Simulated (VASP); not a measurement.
A run of VASP 6.6.1 is set up as follows.

INCAR

```
PREC = Accurate ; ENCUT = 520
EDIFF = 1E-7 ; ISMEAR = 0
SIGMA = 0.15 ; LREAL = False
LASPH = True ; NELM = 80
ALGO = Normal ; ISIF = 2
LWAVE = False ; LCHARG = False
GGA = PS ; NBANDS = 46
```

KPOINTS

```
regular mesh
0
Gamma
  14 14 4
```

The input POSCAR:

```
NbP
1.0
   -3.3202500371      0.0000000000      0.0000000000
    0.0000000000     -3.3202500371      0.0000000000
    0.0000000000      0.0000000000     11.2903878865
Nb P
4 4
Direct
    0.0000000000      0.0000000000      0.7501874488
    0.5000000000      0.5000000000      0.2501874488
    0.5000000000      0.0000000000      0.5001874488
    0.0000000000      0.5000000000      0.0001874488
    1.0000000000      0.0000000000      0.3324411262
    0.5000000000      0.5000000000      0.8324411262
    1.0000000000      0.5000000000      0.5824411262
    0.5000000000      0.0000000000      0.0824411262
```

Potentials or basis: VASP PAW PBE potentials, release 64 (Nb_sv, P).

Command:

```bash
$ cat potpaw_PBE.64/Nb_sv/POTCAR potpaw_PBE.64/P/POTCAR > POTCAR
$ mpirun -np 1 vasp_std > vasp.out
```

(1) Predict the largest force.

(2) Predict the band gap on the k mesh.

(3) Predict the pressure.

## Answers

(1) 0.004 eV/Å.

(2) zero (bands 36 and 37 overlap by 0.09 eV).

(3) -0.2 GPa.

Caveat: the PAW data sets were made with another functional, which shifts forces and pressure a little.

Timing: the PBEsol single point behind this (8 atoms in its input) took 4.9 min of wall time on one MPI rank of Intel Xeon 6975P-C (Granite Rapids). The host was shared with other jobs.
